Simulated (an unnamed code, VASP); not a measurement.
# Two plane-wave programs on SiC4

```
CELL_PARAMETERS angstrom
2.46992 0.00000 0.00000
-1.23496 2.13901 0.00000
0.00000 0.00000 26.65492
ATOMIC_POSITIONS crystal
Si 0.66667 0.33333 0.16749
Si 0.33333 0.66667 0.83251
C 0.66667 0.33333 0.00000
C 0.66667 0.33333 0.33523
C 0.66667 0.33333 0.50000
C 0.66667 0.33333 0.66476
C 0.33333 0.66667 0.00000
C 0.33333 0.66667 0.33524
C 0.33333 0.66667 0.50000
C 0.33333 0.66667 0.66477
```

Alike in both runs: task single point; functional PBE; k mesh 18 × 18 × 2; occupations gaussian, width 0.1 eV; no spin polarisation.

```csv
,VASP,unnamed code
version,VASP 6.6.1,unnamed code
potentials or method,"VASP PAW PBE potentials, release 64 (Si, C)","scalar-relativistic, plane waves, PAW"
plane-wave cutoff (eV),520,420
valence electrons in the cell,40,40
```

|  | VASP | unnamed code | unnamed code less VASP |
| --- | --- | --- | --- |
| gap on the k mesh at the Fermi level (eV) | none | none | - |
| pressure (GPa) | 0.2 | 0.0 | -0.20 |
| traceless stress, the component that is largest in VASP (GPa) | -0.21 | 0.04 | +0.249 |

A gap of «none» marks a metal or a gap that the smearing closes.

Cost of the runs:

- unnamed code: 163 s of wall time on 1 thread of an Intel Xeon at 2.7 GHz, started by `dft run input.yaml --threads 1 --pin off --max-ram 2560MiB --backend cpu --events-out ev --progress --plain --runs-dir out`.

Each time is that of a single run on a shared host, so it is rough. A run may also have computed things that aren't shown. The unnamed code was a development build. These times show the scale of the cost.
